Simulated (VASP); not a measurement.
Set up this calculation in VASP 6.6.1, as the native input.

```
Task                   : single point
Functional             : PBE
Dispersion             : D3(BJ)
Potentials or basis    : VASP PAW PBE potentials, release 64 (Mo_sv, Se)
Cutoff                 : 400 eV
k mesh                 : 15 × 15 × 1
Occupations            : gaussian, width 0.1 eV
Spin                   : no spin polarisation
Dipole correction      : yes
Further INCAR settings : ALGO = Normal; EDIFF = 1e-06; NBANDS = 20; NELMDL = -8
```

The structure of MoSe2 lies in POSCAR:

```
MoSe2
1.0
    3.1260000000      0.0000000000      0.0000000000
   -1.5630000000      2.7071954122      0.0000000000
    0.0000000000      0.0000000000     32.0000000000
Mo Se
1 2
Direct
    0.0000000000      0.0000000000      0.5000000000
    0.3333333333      0.6666666667      0.5554218750
    0.6666666667      0.3333333333      0.4445781250
```

The input as run:

INCAR

```
SYSTEM = MoSe2
PREC = Accurate ; ENCUT = 400
EDIFF = 1E-6 ; ISMEAR = 0
SIGMA = 0.1 ; LREAL = .FALSE.
LASPH = .TRUE. ; NELM = 120
ALGO = Normal ; ISIF = 2
LWAVE = .FALSE. ; LCHARG = .FALSE.
LDIPOL = .TRUE. ; IDIPOL = 3
DIPOL = 0.5 0.5 0.500 ; GGA = PE
IVDW = 12 ; NBANDS = 20
GGA_COMPAT = .FALSE. ; NELMDL = -8
```

KPOINTS

```
regular mesh
0
G
  15 15 1
  0 0 0
```

Potentials or basis: VASP PAW PBE potentials, release 64 (Mo_sv, Se).

The run is started by

```bash
$ cat potpaw_PBE.64/Mo_sv/POTCAR potpaw_PBE.64/Se/POTCAR > POTCAR
$ mpirun -np 1 vasp_std > vasp.out
```

It gave:

```
Largest force              : 0.177 eV/Å
Band gap on the k mesh     : zero (bands 13 and 14 overlap by 0.27 eV)
Dispersion energy per atom : -0.376 eV
```

Wall time 6.2 min on 1 thread of AMD EPYC 7R13 (shared host), peak memory 0.3 GiB.
